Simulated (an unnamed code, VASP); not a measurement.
# One calculation of Sb, two programs

```
Sb
1.0
     5.25765    0.00000    0.00000
     0.00000    4.34608    0.00000
     0.00000    0.00000   29.02170
Sb
4
Direct
  0.06583 0.00000 0.37489
  0.43417 0.50000 0.37489
  0.56583 0.50000 0.27979
  0.93417 0.00000 0.27979
```

Change from the starting cell: hydrostatic strain +2.5%.

Alike in both runs: task single point; functional r2SCAN; k mesh 6 × 6 × 1; no spin polarisation.

|  | VASP | unnamed code |
| --- | --- | --- |
| version | VASP 6.6.1 | unnamed code |
| potentials or method | VASP PAW PBE potentials, release 64 (Sb) | plane waves, PAW |
| plane-wave cutoff (eV) | 520 | 500 |
| occupations | gaussian, width 0.01 eV | fixed |
| valence electrons in the cell | 20 | 60 |

```csv
,VASP,unnamed code,unnamed code less VASP
gap on the k mesh at the Fermi level (eV),0.72,0.77,+0.056
rms of the force components (eV/Å),0.034,0.008,-0.0265
```

VASP's potentials were made for PBE, not for r2SCAN. Atom by atom the forces differ by 0.033 eV/Å (rms over components). VASP's potentials hold 20 valence electrons a cell and the unnamed code's 60, so a difference there can come from the potentials and not from the codes.

Neither program's run includes spin-orbit coupling.

Cost of the runs:

- unnamed code: 21 s of wall time on 4 threads of an Arm Neoverse V1, started by `dft run input.yaml --threads 4 --pin off --max-ram 5529MiB --backend cpu --events-out ev --progress --plain --runs-dir out`.

Each time is that of a single run on a host shared with other jobs, which can slow it. A run may also have computed things that aren't shown. The unnamed code was a development build. These times show the scale of the cost.
